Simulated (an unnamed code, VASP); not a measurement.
# Two plane-wave programs on Ti

Contents of INCAR:

```
SYSTEM = Ti
  ALGO = Fast
  EDIFF = 1E-6
  ENCUT = 520
  GGA = PS
  ISIF = 2
  ISMEAR = 0
  LASPH = .TRUE.
  LCHARG = .FALSE.
  LREAL = .FALSE.
  LWAVE = .FALSE.
  NBANDS = 19
  NELM = 100
  PREC = Accurate
  SIGMA = 0.15
```

Contents of KPOINTS:

```
k-points
0
G
  24 24 14
  0 0 0
```

Contents of POSCAR:

```
Ti
1.0
    3.0618942835      0.0000000000      0.0000000000
   -1.5309471418      2.6516782332      0.0000000000
    0.0000000000      0.0000000000      4.1195742945
Ti
2
Direct
    0.3333333333      0.6666666667      0.2500000000
    0.6666666667      0.3333333333      0.7500000000
```

Input for the unnamed code:

```yaml
crystal:
  lattice:
    - [3.0618942835, 0.0, 0.0]
    - [-1.5309471418, 2.6516782332, 0.0]
    - [0.0, 0.0, 4.1195742945]
  atoms:
    - { symbol: Ti, position: [0.3333333333, 0.6666666667, 0.25] }
    - { symbol: Ti, position: [0.6666666667, 0.3333333333, 0.75] }
basis:
  ecutwfc: 420
kpoints:
  mp_grid: { grid: [24, 24, 14] }
hamiltonian:
  xc: pbesol
scf:
  occupations: { method: gaussian, width: 0.15 }
output:
  forces: true
  stress: true
  eigenvalues: true
```

Alike in both runs: task single point; functional PBEsol; k mesh 24 × 24 × 14; occupations gaussian, width 0.15 eV; no spin polarisation.

```csv
,VASP,unnamed code
version,VASP 6.6.1,unnamed code
potentials or method,"VASP PAW PBE potentials, release 64 (Ti_sv)","scalar-relativistic, plane waves, PAW"
plane-wave cutoff (eV),520,420
valence electrons in the cell,24,24
```

```csv
,VASP,unnamed code,unnamed code less VASP
gap on the k mesh at the Fermi level (eV),none,none,-
pressure (GPa),0.6,0.9,+0.28
"traceless stress, the component that is largest in VASP (GPa)",9.48,9.52,+0.032
```

VASP's potentials were made for PBE, not for PBEsol. A gap of «none» marks a metal or a gap that the smearing closes.

How long it took:

|  | unnamed code | VASP |
| --- | --- | --- |
| wall time | 5.9 s | not given |
| run on | 1 thread | 1 core |
| processor | Intel Xeon 6975P-C (Granite Rapids) | Intel Xeon Platinum 8375C (Ice Lake) |
| launch command | `dft run input.yaml --threads 1 --pin off --max-ram 2560MiB --backend cpu --events-out ev --progress --plain --runs-dir out` | `mpirun -np 1 vasp_std > vasp.out` |

Each run was timed once on a host shared with other jobs, which can slow it. A run may also have computed things that aren't shown. The unnamed code was a development build. These times show the scale of the cost.
